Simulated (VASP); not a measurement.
## Ta2PtS4: single point with PBE

The system is Ta2PtS4.

```xyz
7
Lattice="5.3798 0.0000 0.0000 0.0000 5.3798 0.0000 0.0000 0.0000 4.7539" Properties=species:S:1:pos:R:3 pbc="T T T"
Ta    2.6899    0.0000    1.5951
Ta    0.0000    2.6899    1.5951
Pt    2.6899    2.6899    4.6067
S     4.2234    2.6899    3.0430
S     1.1564    2.6899    3.0430
S     2.6899    4.2234    3.0430
S     2.6899    1.1564    3.0430
```

The cell was generated, and may not be a known phase.

```
Program                : VASP 6.6.1
Task                   : single point
Functional             : PBE
Potentials or basis    : VASP PAW PBE potentials, release 64 (Ta_pv, Pt, S)
Cutoff                 : 520 eV
k mesh                 : 4 × 4 × 4
Occupations            : gaussian, width 0.1 eV
Spin                   : no spin polarisation
Dipole correction      : no
Further INCAR settings : ALGO = Normal; EDIFF = 1e-07; NBANDS = 37
```

| Quantity | Value |
| --- | --- |
| Pressure | 75.0 GPa |
| Largest force | 25.104 eV/Å |
| Band gap on the k mesh | zero (bands 28 and 29 overlap by 0.46 eV) |

Forces on the atoms (eV/Å):
```
Ta    0.000   0.000 -25.104
Ta    0.000   0.000 -25.104
Pt    0.000   0.000  10.914
S    -5.565   0.000   9.824
S     5.565   0.000   9.824
S     0.000  -5.565   9.824
S     0.000   5.565   9.824
```

Stress tensor (GPa, compression positive):
```
 61.20   0.00   0.00
  0.00  61.20   0.00
  0.00   0.00 102.55
```

Levels at points of the mesh, in eV from the Fermi level:
```csv
k point,band 25,band 26,band 27,band 28,band 29,band 30,band 31,band 32
"(0.00, 0.00, 0.00)",-1.82,-1.46,-1.46,-0.30,-0.07,0.05,1.64,1.70
"(0.50, 0.00, 0.00)",-1.73,-0.51,-0.50,-0.24,0.01,0.73,0.87,1.26
"(0.50, 0.50, 0.00)",-1.17,-0.64,-0.03,0.18,0.36,0.36,1.20,1.20
"(0.00, 0.00, 0.50)",-0.64,-0.64,-0.43,-0.25,0.13,0.58,1.37,2.16
"(0.50, 0.00, 0.50)",-1.14,-0.85,-0.64,-0.26,0.00,0.13,0.86,1.23
"(0.50, 0.50, 0.50)",-2.17,-0.73,-0.59,-0.28,-0.28,-0.20,1.05,1.05
```

Run time: 2.9 min on 1 thread of Intel Xeon 8259CL (shared host), peak memory 0.28 GiB.

Caveat: the stress differs along the axes, from 61 to 103 GPa; spin-orbit coupling is left out, which moves the levels of the heavy elements; forces of over 1 eV/Å act on the atoms, so gaps and moduli don't describe the material at rest.
